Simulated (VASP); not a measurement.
**Co13Si7: single point with PBE**

Co13Si7:

```xyz
20
Lattice="6.4940 0.0106 0.2711 0.0106 6.2019 -0.1606 0.2711 -0.1606 6.3520" Properties=species:S:1:pos:R:3 pbc="T T T"
Co    4.1847    5.9449    1.4083
Co    1.9842    0.6804    0.9173
Co    3.7353    4.1240    3.4780
Co    3.9693    3.8092    6.4718
Co    4.4102    1.3303    6.2679
Co    1.2218    3.1255    0.3993
Co    6.0980    1.4702    1.4517
Co    5.5849    3.9044    1.6140
Co    0.4767    0.8720    5.0665
Co    5.9633    2.5193    3.8118
Co    1.4907    1.9913    2.6445
Co    5.7073    4.9467    4.4666
Co    2.3480    6.1655    2.8890
Si    0.2637    5.4397   -0.0242
Si    6.3894    6.2346    2.7208
Si    7.6752    4.1772    2.9760
Si    5.9365    2.8750    5.9533
Si    2.7344    2.3982    4.8633
Si    3.8338    6.2551    4.5834
Si    3.7907    1.9962    2.6081
```

* Program: VASP 6.6.1
* Task: single point
* Functional: PBE
* Potentials or basis: VASP PAW PBE potentials, release 64 (Co, Si)
* Cutoff: 400 eV
* k mesh: 1 × 1 × 1, shifted
* Occupations: fermi-dirac, width 0.087 eV
* Spin: no spin polarisation

The pressure is -7.4 GPa, the largest force is 2.670 eV/Å and the band gap on the k mesh is zero (an odd number of electrons rules out a gap without spin polarisation).

Forces in eV/Å, atoms in the order of the input:
```
Co   0.428 -0.131  0.607
Co   0.013 -0.073 -2.137
Co  -0.648 -0.481 -0.249
Co  -1.267  0.831 -0.614
Co  -0.436  0.119  0.847
Co   0.843 -0.303  0.068
Co  -0.672  0.708 -1.474
Co  -0.216  1.226  1.731
Co   0.909  0.313 -0.285
Co  -1.929  0.593 -1.123
Co  -0.023  0.871  0.824
Co   1.089 -0.336  0.515
Co   0.085 -1.231  1.022
Si  -0.092 -0.446 -0.415
Si   0.131 -0.561  2.607
Si   0.079  0.129  0.237
Si   1.411  0.666 -0.394
Si  -0.626  0.094  0.555
Si  -0.231 -1.691 -0.721
Si   1.150 -0.297 -1.604
```

Stress tensor (GPa, compression positive):
```
-10.98  -3.70   0.53
 -3.70  -5.87  -0.31
  0.53  -0.31  -5.41
```

Levels at points of the mesh, in eV from the Fermi level:
```csv
k point,band 71,band 72,band 73,band 74,band 75,band 76
"(0.25, 0.25, 0.25)",-0.14,-0.06,-0.01,0.05,0.12,0.23
```

Wall time 3 min on 1 thread of AMD EPYC 7R43 64-Core Processor (Zen 3) (shared host), peak memory 0.21 GiB.

Caveat: the atoms stand as in a frame of molecular dynamics; the run has no spin polarisation. Spin polarisation is off, so any magnetic state and its effect on volume and gap are missing.
